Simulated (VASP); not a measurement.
A run of VASP 6.6.1 is set up as follows.

INCAR

```
  ALGO = Normal
  DIPOL = 0.5 0.5 0.383
  EDIFF = 1E-6
  ENCUT = 400
  GGA = PE
  GGA_COMPAT = False
  IDIPOL = 3
  ISIF = 2
  ISMEAR = 0
  IVDW = 12
  LASPH = True
  LCHARG = True
  LDIPOL = True
  LELF = True
  LREAL = False
  LVACPOTAV = True
  LVHAR = True
  LWAVE = False
  NBANDS = 19
  NELM = 120
  NELMDL = -8
  PREC = Accurate
  SIGMA = 0.04
```

KPOINTS

```
k-points
0
Gamma
  12 12 1
```

The input POSCAR:

```
ZrS2
1.0
    3.6776840004      0.0000000000      0.0000000000
   -1.8388420002      3.1849677715      0.0000000000
    0.0000000000      0.0000000000     23.7200000000
S Zr
2 1
Direct
    0.3333333333      0.6666666667      0.3218313133
    0.6666666667      0.3333333333      0.4435105691
    0.0000000000      0.0000000000      0.3827224362
```

Potentials or basis: VASP PAW PBE potentials, release 64 (S, Zr_sv).

Launch:

```bash
$ cat potpaw_PBE.64/S/POTCAR potpaw_PBE.64/Zr_sv/POTCAR > POTCAR
$ mpirun -np 1 vasp_std > vasp.out
```

Task: Estimate the largest force.

Result: 0.041 eV/Å.

Task: Estimate the band gap on the k mesh.

Result: 1.20 eV (least direct gap 1.70 eV).

Task: Predict the dispersion energy per atom.

Result: -0.242 eV.

Forces in eV/Å, atoms in the order of the input:
```
S    0.000  0.000 -0.022
S    0.000  0.000  0.041
Zr   0.000  0.000 -0.019
```

Cost: the PBE+D3(BJ) single point behind this (3 atoms in its input) took 74 s (wall time) on one MPI rank of Intel Xeon 8481C. The host was shared with other jobs, which can slow a run.
